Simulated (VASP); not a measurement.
# Br (Fd-3m) in VASP: notebook, part 3 of 3

VASP 6.6.1. The steps go on from the part before.

## (5) Electric field gradients, PBE (volume scaled by 1.05)

File INCAR:

```
PREC = Accurate
ENCUT = 520
EDIFF = 1E-8
ISMEAR = -1
SIGMA = 0.05
LREAL = False
LASPH = True
NELM = 80
ALGO = Normal
ISIF = 2
LWAVE = False
LCHARG = False
GGA = PE
LEFG = True
NBANDS = 14
```

File KPOINTS:

```
regular mesh
0
Gamma
  14 14 14
```

File POSCAR:

```
Br
1.0
    0.0000000000      3.5589618168      3.5589618168
    3.5589618168      0.0000000000      3.5589618168
    3.5589618168      3.5589618168      0.0000000000
Br
2
Direct
    0.0000000000      0.0000000000      0.0000000000
    0.2500000000      0.2500000000      0.2500000000
```

Potentials or basis: VASP PAW PBE potentials, release 64 (Br).

The run is started by

```console
$ cat potpaw_PBE.64/Br/POTCAR > POTCAR
$ mpirun -np 1 vasp_std > vasp.out
```

OUTCAR:

```text
PREC = Accurate
   ENCUT = 520
   EDIFF = 1E-8
   ISMEAR = -1
   LREAL = False
   LASPH = True
   NELM = 80
   ISIF = 2
   GGA = PE

 ion  position               nearest neighbor table
   1  0.000  0.000  0.000-
   2  0.250  0.250  0.250-

  LATTYP: Found a face centered cubic cell.
 ALAT       =     7.1179236336

  Lattice vectors:

 A1 = (   0.0000000000,   3.5589618168,   3.5589618168)
 A2 = (   3.5589618168,   0.0000000000,   3.5589618168)
 A3 = (   3.5589618168,   3.5589618168,   0.0000000000)

Analysis of symmetry for initial positions (statically):
=====================================================================
 Subroutine PRICEL returns:
 Original cell was already a primitive cell.

 Routine SETGRP: Setting up the symmetry group for a
 face centered cubic supercell.

 Subroutine GETGRP returns: Found 48 space group operations
 (whereof 24 operations were pure point group operations)
[... 595 lines left out ...]
  energy-cutoff  :      520.00
  volume of cell :       90.16
      direct lattice vectors                 reciprocal lattice vectors
     0.000000000  3.558961817  3.558961817    -0.140490409  0.140490409  0.140490409
     3.558961817  0.000000000  3.558961817     0.140490409 -0.140490409  0.140490409
     3.558961817  3.558961817  0.000000000     0.140490409  0.140490409 -0.140490409

 POSITION                                       TOTAL-FORCE (eV/Angst)
 -----------------------------------------------------------------------------------
      0.00000      0.00000      0.00000        -0.000000     -0.000000     -0.000000
      1.77948      1.77948      1.77948         0.000000      0.000000      0.000000
 -----------------------------------------------------------------------------------
    total drift:                               -0.000000      0.000000      0.000000

  FREE ENERGIE OF THE ION-ELECTRON SYSTEM (eV)
  ---------------------------------------------------
  free  energy   TOTEN  =        -2.0170805773 eV

  energy  without entropy=       -1.9711878275  energy(sigma->0) =       -1.99413420

 Electric field gradients (V/A^2)
---------------------------------------------------------------------
 ion       V_xx      V_yy      V_zz      V_xy      V_xz      V_yz
---------------------------------------------------------------------
   1       0.000    -0.000    -0.000    -0.000    -0.000    -0.000
   2       0.000    -0.000    -0.000    -0.000    -0.000    -0.000
---------------------------------------------------------------------

 Electric field gradients after diagonalization (V/A^2)
 (convention: |V_zz| > |V_xx| > |V_yy|)
----------------------------------------------------------------------
 ion       V_xx      V_yy      V_zz     asymmetry (V_yy - V_xx)/ V_zz
----------------------------------------------------------------------
   1       0.000     0.000    -0.000       0.000
   2       0.000     0.000    -0.000       0.000
----------------------------------------------------------------------

           NMR quadrupolar parameters

 Cq : quadrupolar parameter    Cq=e*Q*V_zz/h
 eta: asymmetry parameters     (V_yy - V_xx)/ V_zz
 Q  : nuclear electric quadrupole moment in mb (millibarn)
----------------------------------------------------------------------
 ion       Cq(MHz)       eta       Q (mb)
----------------------------------------------------------------------
   1      -0.000       0.000       1.000
   2      -0.000       0.000       1.000
----------------------------------------------------------------------
```

stdout:

```text
POSCAR found type information on POSCAR Br
 POSCAR found :  1 types and       2 ions
 scaLAPACK will be used
 LDA part: xc-table for (Slater+PW92), standard interpolation
 POSCAR, INCAR and KPOINTS ok, starting setup
 FFT: planning ... GRIDC
 FFT: planning ... GRID_SOFT
 FFT: planning ... GRID
 WAVECAR not read
 entering main loop
ion   1

ion   2
```

Wall time 3.2 min (1 thread of Intel Xeon 6975P-C, shared host); peak memory 0.3 GiB.

What came out:

```
Free energy            : -2.0171 eV
Pressure               : -0.6 GPa
Band gap on the k mesh : zero (band 7 reaches -1.37 eV, above the bottom of band 8 at -2.45 eV)
```

Caveat: without QUAD_EFG the Cq values of the log hold for a quadrupole moment of 1 mb, not for the nuclei.

## (6) Electric field gradients, PBE (volume scaled by 1.05)

File INCAR:

```
SYSTEM = Br
PREC     = Accurate       ! precision mode
ENCUT    = 520            ! plane-wave cutoff, eV
EDIFF    = 1E-8           ! SCF threshold, eV
ISMEAR   = -1             ! smearing method
SIGMA    = 0.05           ! smearing width, eV
LREAL    = .FALSE.        ! projectors in reciprocal space
LASPH    = .TRUE.         ! aspherical terms in the spheres
NELM     = 100            ! most SCF steps
ALGO     = Normal         ! electronic algorithm
ISIF     = 2              ! what is computed and relaxed
LWAVE    = .FALSE.        ! write WAVECAR
LCHARG   = .FALSE.        ! write CHGCAR
GGA      = PE             ! functional
LEFG     = .TRUE.       
NBANDS   = 14             ! bands
```

File KPOINTS:

```
Automatic mesh
0
G
  14 14 14
  0 0 0
```

POSCAR is that of step 5.

Potentials or basis: VASP PAW PBE potentials, release 64 (Br).

The run is started by

```console
$ cat potpaw_PBE.64/Br/POTCAR > POTCAR
$ mpirun -np 1 vasp_std > vasp.out
```

OUTCAR:

```text
SYSTEM = Br
   PREC = Accurate
   ENCUT = 520
   EDIFF = 1E-8
   ISMEAR = -1
   LREAL = .FALSE.
   LASPH = .TRUE.
   NELM = 100
   ISIF = 2
   GGA = PE

 ion  position               nearest neighbor table
   1  0.000  0.000  0.000-
   2  0.250  0.250  0.250-

  LATTYP: Found a face centered cubic cell.
 ALAT       =     7.1179236336

  Lattice vectors:

 A1 = (   0.0000000000,   3.5589618168,   3.5589618168)
 A2 = (   3.5589618168,   0.0000000000,   3.5589618168)
 A3 = (   3.5589618168,   3.5589618168,   0.0000000000)

[... 619 lines left out ...]
  FREE ENERGIE OF THE ION-ELECTRON SYSTEM (eV)
  ---------------------------------------------------
  free  energy   TOTEN  =        -2.0170805773 eV

  energy  without entropy=       -1.9711878275  energy(sigma->0) =       -1.99413420

 Electric field gradients (V/A^2)
---------------------------------------------------------------------
 ion       V_xx      V_yy      V_zz      V_xy      V_xz      V_yz
---------------------------------------------------------------------
   1       0.000    -0.000    -0.000    -0.000    -0.000    -0.000
   2       0.000    -0.000    -0.000    -0.000    -0.000    -0.000
---------------------------------------------------------------------

 Electric field gradients after diagonalization (V/A^2)
 (convention: |V_zz| > |V_xx| > |V_yy|)
----------------------------------------------------------------------
 ion       V_xx      V_yy      V_zz     asymmetry (V_yy - V_xx)/ V_zz
----------------------------------------------------------------------
   1       0.000     0.000    -0.000       0.000
   2       0.000     0.000    -0.000       0.000
----------------------------------------------------------------------

           NMR quadrupolar parameters

 Cq : quadrupolar parameter    Cq=e*Q*V_zz/h
 eta: asymmetry parameters     (V_yy - V_xx)/ V_zz
 Q  : nuclear electric quadrupole moment in mb (millibarn)
----------------------------------------------------------------------
 ion       Cq(MHz)       eta       Q (mb)
----------------------------------------------------------------------
   1      -0.000       0.000       1.000
   2      -0.000       0.000       1.000
----------------------------------------------------------------------
```

Run time: 3.3 min. Hardware: 1 thread of Intel Xeon 6975P-C, shared host; peak memory 0.3 GiB.

Results:

```yaml
Free_energy: -2.0171 eV
Pressure: -0.6 GPa
Band_gap_on_the_k_mesh: zero (band 7 reaches -1.37 eV, above the bottom of band 8 at -2.45 eV)
```

Caveat: without QUAD_EFG the Cq values of the log hold for a quadrupole moment of 1 mb, not for the nuclei.

## (7) Overview

```csv
task,cell,k mesh for the DOS,occupations for the DOS,gap on the mesh (eV),pressure (GPa)
density of states,"a = 4.952 Å, angles 60.0°, 2 atoms",21 × 21 × 21,tetrahedron,-,-
electric field gradients,"a = 4.910 Å, angles 60.0°, 2 atoms",-,-,none,0.4
electric field gradients,"a = 4.952 Å, angles 60.0°, 2 atoms",-,-,none,0.0
electric field gradients,"a = 5.033 Å, angles 60.0°, 2 atoms",-,-,none,-0.6
```

Alike in all rows: level PBE; potentials or basis VASP PAW PBE potentials, release 64 (Br); no spin polarisation; k mesh 14 × 14 × 14; cutoff (eV) 520; smearing fermi-dirac 0.05 eV.

Caveats: tetrahedron occupations give inexact forces and stress in metals (some runs).

Total energies depend on the potentials used, so only differences within one code and one set of settings carry meaning.
